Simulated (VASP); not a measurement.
A run of VASP 6.6.1:

The input POSCAR:

```
Ta2O5
1.0
   -2.6123868899      2.6123868899      4.6721350402
    2.6123868899     -2.6123868899      4.6721350402
    2.6123868899      2.6123868899     -4.6721350402
Ta O
2 5
Direct
    0.1990565806      0.1990565806      0.0000000000
    0.8009434194      0.8009434194      0.0000000000
    0.0000000000      0.0000000000      0.0000000000
    0.5000000000      0.0000000000      0.0000000000
    0.0000000000      0.5000000000      0.0000000000
    0.0000000000      0.0000000000      0.5000000000
    0.5000000000      0.5000000000      0.5000000000
```

The input INCAR.step1:

```
SYSTEM = Ta2O5
ALGO = Normal
EDIFF = 1E-4
ENCUT = 520
GGA = PE
ISMEAR = 0
LASPH = .True.
LCHARG = .False.
LREAL = .False.
LWAVE = .True.
NBANDS = 35
NELM = 60
PREC = Accurate
SIGMA = 0.02
```

File INCAR.step2:

```
SYSTEM = Ta2O5
ALGO = Normal
EDIFF = 1E-7
ENCUT = 520
ISIF = 2
ISMEAR = 0
ISTART = 1
LASPH = .True.
LCHARG = .False.
LMIXTAU = .True.
LREAL = .False.
LWAVE = .False.
METAGGA = R2SCAN
NBANDS = 35
NELM = 60
PREC = Accurate
SIGMA = 0.02
```

File KPOINTS:

```
k-points
0
Gamma
  8 8 8
  0 0 0
```

Potentials or basis: VASP PAW PBE potentials, release 64 (Ta_pv, O).

Run with:

```bash
$ cat potpaw_PBE.64/Ta_pv/POTCAR potpaw_PBE.64/O/POTCAR > POTCAR
$ cp INCAR.step1 INCAR
$ mpirun -np 1 vasp_std > vasp.out
$ cp INCAR.step2 INCAR
$ mpirun -np 1 vasp_std > vasp.out
```

Hardware: 1 thread of Intel(R) Xeon(R) 6975P-C (Granite Rapids), on a shared host.

Q: How long does it take, and how much memory?

A: Wall time 13 min on 1 thread of Intel(R) Xeon(R) 6975P-C (Granite Rapids), on a shared host, peak memory 0.48 GiB. Counts: k points 59.
